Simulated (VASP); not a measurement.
Input of a VASP 6.6.1 run:

Contents of INCAR:

```
PREC = Accurate
ENCUT = 500
EDIFF = 1E-6
ISMEAR = -1
SIGMA = 0.1
LREAL = F
LASPH = T
NELM = 200
ALGO = Normal
ISIF = 2
LWAVE = F
LCHARG = F
MAGMOM = 0 0 0
LORBIT = 11
LSORBIT = T
GGA_COMPAT = F
LORBMOM = T
LMAXMIX = 4
NBANDS = 22
```

The input KPOINTS:

```
regular mesh
0
Gamma
  11 11 11
```

POSCAR

```
Y
1.0
    0.0000000000      2.4532964697      2.4532964697
    2.4532964697      0.0000000000      2.4532964697
    2.4532964697      2.4532964697      0.0000000000
Y
1
Direct
    0.0000000000      0.0000000000      0.0000000000
```

Potentials or basis: VASP PAW LDA potentials, release 64 (Y_sv).

The run is started by

```console
$ cat potpaw_LDA.64/Y_sv/POTCAR > POTCAR
$ mpirun -np 1 vasp_ncl > vasp.out
```

Question: Estimate the pressure.

Answer: -0.2 GPa.

Question: Predict the net moment.

Answer: 0.00 μB per cell.

Moments on the atoms (μB; x, y, z):
```
Y   0.00 0.00 0.00
```

Time and hardware: the LDA single point with spin-orbit coupling behind this took 1.7 min on one MPI rank of Intel Xeon 8481C. The host was shared with other jobs.
